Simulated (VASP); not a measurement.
A run of VASP 6.6.1:

The input INCAR:

```
SYSTEM = ZnGeAs2
  PREC = Accurate
  ENCUT = 520
  EDIFF = 1E-7
  ISMEAR = 0
  SIGMA = 0.1
  LREAL = .FALSE.
  LASPH = .TRUE.
  NELM = 100
  ALGO = Normal
  ISIF = 2
  LWAVE = .FALSE.
  LCHARG = .FALSE.
  GGA = PS
  NBANDS = 26
```

File KPOINTS:

```
regular mesh
0
G
  10 10 6
  0 0 0
```

Contents of POSCAR:

```
ZnGeAs2
1.0
    3.8818959879     -0.2427322800     -0.0375830480
   -0.2427322800      4.0283444635      0.0025891443
   -0.0534328657      0.0036810586      5.7444069160
Zn Ge As
1 1 2
Direct
    0.5278949302      0.4907008660      0.0038736683
   -0.0306288064      0.0001087618      0.5087383560
    0.5054875272      0.0149844100      0.7510973632
   -0.0027536511      0.4942084341      0.2362906125
```

Potentials or basis: VASP PAW PBE potentials, release 64 (Zn, Ge_d, As).

Command:

```sh
$ cat potpaw_PBE.64/Zn/POTCAR potpaw_PBE.64/Ge_d/POTCAR potpaw_PBE.64/As/POTCAR > POTCAR
$ mpirun -np 1 vasp_std > vasp.out
```

Hardware: 1 thread of Intel(R) Xeon(R) Platinum 8488C (Sapphire Rapids) (shared host).

Question: How long does it take, and how much memory?

Answer: Wall time 6.3 min on 1 thread of Intel(R) Xeon(R) Platinum 8488C (Sapphire Rapids), on a shared host, peak memory 0.77 GiB. Counts: scf iterations 14, k points 304.
